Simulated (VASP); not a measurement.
# MnAs (P6_3/mmc) in VASP: single point with PBE+U

Aim: the single point of MnAs with PBE+U.

Program: VASP 6.6.1. These are calculated values, not measurements. Logs are shortened: lines on timing, memory, paths and dates and some standing lists are left out, and cuts for length are marked.

### Step 1. The cell of the first run

The structure is hexagonal, space group P6_3/mmc (No. 194). The conventional cell has a = 3.710 Å, b = 3.710 Å, c = 5.691 Å, α = 90.00°, β = 90.00°, γ = 120.00°. Within 3.4 Å of Mn (site symmetry -3m) lie 6 As at 2.57 Å and 2 Mn at 2.85 Å. Within 3.4 Å of As (site symmetry -6m2) lie 6 Mn at 2.57 Å.

### Step 2. Single point, PBE+U, collinear spin, ferromagnetic start

The input, INCAR:

```
  ALGO = Normal
  EDIFF = 1E-6
  ENCUT = 680
  GGA = PE
  GGA_COMPAT = F
  ISIF = 2
  ISMEAR = -1
  ISPIN = 2
  LASPH = T
  LCHARG = F
  LDAU = T
  LDAUJ = 0 0
  LDAUL = 2 -1
  LDAUPRINT = 1
  LDAUTYPE = 2
  LDAUU = 5.6 0
  LMAXMIX = 4
  LORBIT = 11
  LREAL = F
  LWAVE = F
  MAGMOM = 4.5 4.5 0 0
  NBANDS = 42
  NELM = 200
  PREC = Accurate
  SIGMA = 0.05
```

The input, KPOINTS:

```
k-points
0
Gamma
  6 6 4
```

The input, POSCAR:

```
MnAs
1.0
    3.7099981600      0.0000000000      0.0000000000
   -1.8549990800      3.2129526600      0.0000000000
    0.0000000000      0.0000000000      5.6910000000
Mn As
2 2
Direct
    0.0000000000      0.0000000000      0.0000000000
    0.0000000000      0.0000000000      0.5000000000
    0.3333333300      0.6666666700      0.2500000000
    0.6666666700      0.3333333300      0.7500000000
```

Potentials or basis: VASP PAW PBE potentials, release 64 (Mn_sv, As_d).

Command:

```console
> cat potpaw_PBE.64/Mn_sv/POTCAR potpaw_PBE.64/As_d/POTCAR > POTCAR
> mpirun -np 1 vasp_std > vasp.out
```

OUTCAR:

```text
EDIFF = 1E-6
   ENCUT = 680
   GGA = PE
   ISIF = 2
   ISMEAR = -1
   ISPIN = 2
   LASPH = T
   LORBIT = 11
   LREAL = F
   NELM = 200
   PREC = Accurate

 ion  position               nearest neighbor table
   1  0.000  0.000  0.000-   3 2.57   4 2.57   4 2.57   3 2.57   4 2.57   3 2.57
   2  0.000  0.000  0.500-   3 2.57   4 2.57   4 2.57   3 2.57   4 2.57   3 2.57
   3  0.333  0.667  0.250-   1 2.57   2 2.57   1 2.57   2 2.57   1 2.57   2 2.57
   4  0.667  0.333  0.750-   1 2.57   2 2.57   1 2.57   2 2.57   1 2.57   2 2.57

  LATTYP: Found a hexagonal cell.
 ALAT       =     3.7099981600
 C/A-ratio  =     1.5339630249

  Lattice vectors:

 A1 = (   3.7099981600,   0.0000000000,   0.0000000000)
 A2 = (  -1.8549990800,   3.2129526600,   0.0000000000)
 A3 = (   0.0000000000,   0.0000000000,   5.6910000000)

Analysis of symmetry for initial positions (statically):
=====================================================================
 Subroutine PRICEL returns:
 Original cell was already a primitive cell.

 Routine SETGRP: Setting up the symmetry group for a
 hexagonal supercell.

 Subroutine GETGRP returns: Found 24 space group operations
 (whereof 12 operations were pure point group operations)
 out of a pool of 24 trial point group operations.

The static configuration has the point symmetry D_3d.
 The point group associated with its full space group is D_6h.

Analysis of symmetry for dynamics (positions and initial velocities):
=====================================================================
 Subroutine PRICEL returns:
 Original cell was already a primitive cell.

 Routine SETGRP: Setting up the symmetry group for a
 hexagonal supercell.

 Subroutine GETGRP returns: Found 24 space group operations
 (whereof 12 operations were pure point group operations)
 out of a pool of 24 trial point group operations.

The dynamic configuration has the point symmetry D_3d.
 The point group associated with its full space group is D_6h.

Analysis of structural, dynamic, and magnetic symmetry:
=====================================================================
 Subroutine PRICEL returns:
 Original cell was already a primitive cell.

 Routine SETGRP: Setting up the symmetry group for a
 hexagonal supercell.

 Subroutine GETGRP returns: Found 24 space group operations
 (whereof 12 operations were pure point group operations)
 out of a pool of 24 trial point group operations.

The overall configuration has the point symmetry D_3d.
 The point group associated with its full space group is D_6h.

 Subroutine INISYM returns: Found 24 space group operations
 (whereof 12 operations are pure point group operations),
 and found     1 'primitive' translations

----------------------------------------------------------------------------------------

                                     Primitive cell

  volume of cell :      67.8370

  direct lattice vectors                    reciprocal lattice vectors
[... 151 lines left out ...]
  o =  0.0207  v =  0.0000  0.0000  0.0000  0.0000  0.0000  0.8067 -0.0000  0.0000  0.5910 -0.0000      0.0000  0.0000  0.0000  0.0000  0.0000  0.0000  0.0000  0.0000  0.0000  0.0000
  o =  0.0207  v =  0.0000  0.0000  0.0000  0.0000  0.0000  0.0000  0.5910 -0.0000  0.0000  0.8067      0.0000  0.0000  0.0000  0.0000  0.0000  0.0000  0.0000  0.0000  0.0000  0.0000
  o =  0.0366  v =  0.0000  0.0000  0.0000  0.0000  0.0000 -0.0000 -0.0000 -1.0000 -0.0000 -0.0000      0.0000  0.0000  0.0000  0.0000  0.0000  0.0000  0.0000  0.0000  0.0000  0.0000
  o =  0.1117  v =  0.0000  0.0000  0.0000  0.0000  0.0000 -0.5910 -0.0000  0.0000  0.8067  0.0000      0.0000  0.0000  0.0000  0.0000  0.0000  0.0000  0.0000  0.0000  0.0000  0.0000
  o =  0.1117  v =  0.0000  0.0000  0.0000  0.0000  0.0000 -0.0000  0.8067 -0.0000  0.0000 -0.5910      0.0000  0.0000  0.0000  0.0000  0.0000  0.0000  0.0000  0.0000  0.0000  0.0000
  o =  0.8635  v = -0.5592 -0.0000 -0.0000  0.8290  0.0000  0.0000  0.0000  0.0000  0.0000  0.0000      0.0000  0.0000  0.0000  0.0000  0.0000  0.0000  0.0000  0.0000  0.0000  0.0000
  o =  0.8635  v =  0.0000 -0.8290 -0.0000 -0.0000  0.5592  0.0000  0.0000  0.0000  0.0000  0.0000      0.0000  0.0000  0.0000  0.0000  0.0000  0.0000  0.0000  0.0000  0.0000  0.0000
  o =  0.9035  v = -0.0000  0.0000 -1.0000 -0.0000  0.0000  0.0000  0.0000  0.0000  0.0000  0.0000      0.0000  0.0000  0.0000  0.0000  0.0000  0.0000  0.0000  0.0000  0.0000  0.0000
  o =  0.9045  v =  0.8290 -0.0000 -0.0000  0.5592 -0.0000  0.0000  0.0000  0.0000  0.0000  0.0000      0.0000  0.0000  0.0000  0.0000  0.0000  0.0000  0.0000  0.0000  0.0000  0.0000
  o =  0.9045  v =  0.0000  0.5592  0.0000  0.0000  0.8290  0.0000  0.0000  0.0000  0.0000  0.0000      0.0000  0.0000  0.0000  0.0000  0.0000  0.0000  0.0000  0.0000  0.0000  0.0000

atom =   2  type =  1  l = 2

 onsite density matrix

spin component  1

  0.8917 -0.0000  0.0000 -0.0190 -0.0000
 -0.0000  0.8763 -0.0000 -0.0000 -0.0190
  0.0000 -0.0000  0.9035  0.0000  0.0000
 -0.0190 -0.0000  0.0000  0.8763  0.0000
 -0.0000 -0.0190  0.0000  0.0000  0.8917

spin component  2

  0.0524  0.0000 -0.0000  0.0434  0.0000
  0.0000  0.0799  0.0000  0.0000  0.0434
 -0.0000  0.0000  0.0366  0.0000  0.0000
  0.0434  0.0000  0.0000  0.0799 -0.0000
  0.0000  0.0434  0.0000 -0.0000  0.0524

 occupancies and eigenvectors

  o =  0.0207  v =  0.0000  0.0000  0.0000  0.0000  0.0000 -0.8067 -0.0000 -0.0000  0.5910  0.0000      0.0000  0.0000  0.0000  0.0000  0.0000  0.0000  0.0000  0.0000  0.0000  0.0000
  o =  0.0207  v =  0.0000  0.0000  0.0000  0.0000  0.0000  0.0000 -0.5910 -0.0000 -0.0000  0.8067      0.0000  0.0000  0.0000  0.0000  0.0000  0.0000  0.0000  0.0000  0.0000  0.0000
  o =  0.0366  v =  0.0000  0.0000  0.0000  0.0000  0.0000 -0.0000 -0.0000  1.0000  0.0000  0.0000      0.0000  0.0000  0.0000  0.0000  0.0000  0.0000  0.0000  0.0000  0.0000  0.0000
  o =  0.1117  v =  0.0000  0.0000  0.0000  0.0000  0.0000 -0.5910  0.0000  0.0000 -0.8067  0.0000      0.0000  0.0000  0.0000  0.0000  0.0000  0.0000  0.0000  0.0000  0.0000  0.0000
  o =  0.1117  v =  0.0000  0.0000  0.0000  0.0000  0.0000 -0.0000 -0.8067 -0.0000 -0.0000 -0.5910      0.0000  0.0000  0.0000  0.0000  0.0000  0.0000  0.0000  0.0000  0.0000  0.0000
  o =  0.8635  v =  0.5592  0.0000 -0.0000  0.8290  0.0000  0.0000  0.0000  0.0000  0.0000  0.0000      0.0000  0.0000  0.0000  0.0000  0.0000  0.0000  0.0000  0.0000  0.0000  0.0000
  o =  0.8635  v =  0.0000  0.8290 -0.0000 -0.0000  0.5592  0.0000  0.0000  0.0000  0.0000  0.0000      0.0000  0.0000  0.0000  0.0000  0.0000  0.0000  0.0000  0.0000  0.0000  0.0000
  o =  0.9035  v =  0.0000 -0.0000 -1.0000 -0.0000  0.0000  0.0000  0.0000  0.0000  0.0000  0.0000      0.0000  0.0000  0.0000  0.0000  0.0000  0.0000  0.0000  0.0000  0.0000  0.0000
  o =  0.9045  v = -0.8290  0.0000 -0.0000  0.5592  0.0000  0.0000  0.0000  0.0000  0.0000  0.0000      0.0000  0.0000  0.0000  0.0000  0.0000  0.0000  0.0000  0.0000  0.0000  0.0000
  o =  0.9045  v =  0.0000 -0.5592  0.0000 -0.0000  0.8290  0.0000  0.0000  0.0000  0.0000  0.0000      0.0000  0.0000  0.0000  0.0000  0.0000  0.0000  0.0000  0.0000  0.0000  0.0000

 number of electron      59.9999994 magnetization       8.0180485

 Free energy of the ion-electron system (eV)
  ---------------------------------------------------
  ext. energy  EPLUGINS =         0.00000000
  ---------------------------------------------------
  free energy    TOTEN  =       -22.24630170 eV

  energy without entropy =      -22.23341582  energy(sigma->0) =      -22.23985876

 E-fermi :   7.0945     XC(G=0): -11.5936

 val. band max:        7.0842146805   @ k =   0.3333   0.1667   0.0000
 cond. band min:       7.1868223973   @ k =   0.1667   0.0000   0.2500
 fundamental gap:      0.1026077168
 Fermi energy:         7.0944755913

 spin component 1

 k-point     1 :       0.0000    0.0000    0.0000
  band No.  band energies     occupation
      1     -74.9112      1.00000
      2     -74.9025      1.00000
      3     -43.7061      1.00000
      4     -43.6614      1.00000
      5     -43.6614      1.00000
      6     -43.6523      1.00000
[... 934 lines left out ...]
     41      16.1827      0.00000
     42      16.1838      0.00000
 Fermi energy:         7.0944755913

 spin component 2

 k-point     1 :       0.0000    0.0000    0.0000
  band No.  band energies     occupation
      1     -70.2998      1.00000
      2     -70.2897      1.00000
      3     -39.1916      1.00000
      4     -39.1206      1.00000
      5     -39.1206      1.00000
      6     -39.1088      1.00000
[... 934 lines left out ...]
     41      17.3426      0.00000
     42      17.3797      0.00000

------------------------ aborting loop because EDIFF is reached ----------------------------------------

  FORCE on cell =-STRESS in cart. coord.  units (eV):
  Direction    XX          YY          ZZ          XY          YZ          ZX
  --------------------------------------------------------------------------------------
  -------------------------------------------------------------------------------------
  Total        5.9679063      5.9679063      7.6631796      0.0000000     -0.0000000      0.0000000
  in kB      140.9502883    140.9502888    180.9893334      0.0000000     -0.0000000      0.0000000
  external PRESSURE =     154.2966368 kB  Pullay stress =       0.0000000 kB

 VOLUME and BASIS-vectors are now :
 -----------------------------------------------------------------------------
  energy-cutoff  :      680.00
  volume of cell :       67.84
      direct lattice vectors                 reciprocal lattice vectors
     3.709998160  0.000000000  0.000000000     0.269541913  0.155620096  0.000000000
    -1.854999080  3.212952660  0.000000000     0.000000000  0.311240191  0.000000000
     0.000000000  0.000000000  5.691000000     0.000000000  0.000000000  0.175716043

 POSITION                                       TOTAL-FORCE (eV/Angst)
 -----------------------------------------------------------------------------------
      0.00000      0.00000      0.00000         0.000000      0.000000      0.000000
      0.00000      0.00000      2.84550         0.000000      0.000000      0.000000
     -0.00000      2.14197      1.42275        -0.000000      0.000000     -0.000000
      1.85500      1.07098      4.26825         0.000000     -0.000000      0.000000
 -----------------------------------------------------------------------------------
    total drift:                                0.000000     -0.000000      0.000000

  FREE ENERGIE OF THE ION-ELECTRON SYSTEM (eV)
  ---------------------------------------------------
  free  energy   TOTEN  =       -22.2463017032 eV

  energy  without entropy=      -22.2334158165  energy(sigma->0) =      -22.23985876

 total charge

# of ion       s       p       d       tot
------------------------------------------
    1        2.174   6.043   4.715  12.933
    2        2.174   6.043   4.715  12.933
    3        1.484   2.188  10.055  13.727
    4        1.484   2.188  10.055  13.727
--------------------------------------------------
tot          7.316  16.464  29.541  53.320

 magnetization (x)

# of ion       s       p       d       tot
------------------------------------------
    1        0.033   0.018   4.120   4.172
    2        0.033   0.018   4.120   4.172
    3        0.013  -0.360   0.018  -0.329
    4        0.013  -0.360   0.018  -0.329
--------------------------------------------------
tot          0.093  -0.684   8.277   7.686
```

Wall time 2.2 min (1 thread of Intel Xeon Platinum 8259CL at 2.50GHz (Skylake/Cascade Lake), shared host); peak memory 0.32 GiB.

Results:

```
Free energy                                           : -22.2463 eV
Pressure                                              : 15.4 GPa
Band gap on the k mesh                                : zero (filled and empty bands overlap)
Net moment                                            : 8.02 μB per cell
Site moments                                          : Mn +4.17; As -0.33 μB
Valence electrons inside the program's atomic spheres : Mn 12.93; As 13.73
```

Stress tensor (GPa, compression positive):
```
14.10  0.00  0.00
 0.00 14.10  0.00
 0.00  0.00 18.10
```

Eigenvalues of the final occupation matrices:
```csv
site,spin,trace,eigenvalues
site 1 d,1,4.44,0.86 0.86 0.90 0.90 0.90
site 1 d,2,0.30,0.02 0.02 0.04 0.11 0.11
site 2 d,1,4.44,0.86 0.86 0.90 0.90 0.90
site 2 d,2,0.30,0.02 0.02 0.04 0.11 0.11
```

Caveat: the cell stands under pressure; the run started ferromagnetic, and an antiferromagnetic order may lie lower in energy; the U is typed as a test and isn't derived for this compound. The state reached can hang on the start; a lower one may exist.

The gap in the log of VASP goes by the Fermi energy; the results here count the filled bands.